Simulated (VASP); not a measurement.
Sb:

```
CELL_PARAMETERS angstrom
3.16000 0.00000 0.00000
0.00000 3.16000 0.00000
0.00000 0.00000 3.16000
ATOMIC_POSITIONS crystal
Sb 0.00000 0.00000 0.00000
```

This isn't the form of Sb at room conditions, which is rhombohedral.

| Item | Value |
| --- | --- |
| Program | VASP 6.6.1 |
| Task | relaxation of cell and atoms |
| Functional | PBE |
| Dispersion | D3(BJ) |
| Potentials or basis | VASP PAW PBE potentials, release 64 (Sb) |
| Cutoff | 500 eV |
| k mesh | 14 × 14 × 14 |
| Occupations | gaussian, width 0.1 eV |
| Spin | no spin polarisation |

At the start: pressure -4.7 GPa; volume 31.55 Å³/atom.

Problem. How do energy, volume and symmetry change on relaxing?

Solution. Over 3 steps the energy falls by 46.2 meV/atom and the volume is 28.69 Å³/atom (-9.1 %); space group Pm-3m (No. 221, to 0.1 Å) before and after.

The path:
| step | energy change (eV) | largest force (eV/Å) | pressure (GPa) | volume (Å³) |
| --- | --- | --- | --- | --- |
| 1 | 0.0000 | 0.0000 | -4.74 | 31.55 |
| 2 | -0.0357 | 0.0000 | 2.90 | 27.48 |
| 3 | -0.0462 | 0.0000 | 0.00 | 28.69 |

Final structure:
```
Sb
1.0
     3.06126    0.00000    0.00000
     0.00000    3.06126    0.00000
     0.00000    0.00000    3.06126
Sb
1
Direct
  0.00000 0.00000 0.00000
```

Caveat: an odd number of electrons without spin polarisation forces a metal; a magnetic or distorted state may lie lower.

Timing: the PBE+D3(BJ) cell relaxation behind this needed 17 s on one MPI rank of Intel Xeon Platinum 8375C (Ice Lake). Launch command: `mpirun -np 1 vasp_std > vasp.out`. The host was shared with other jobs, which can slow a run.
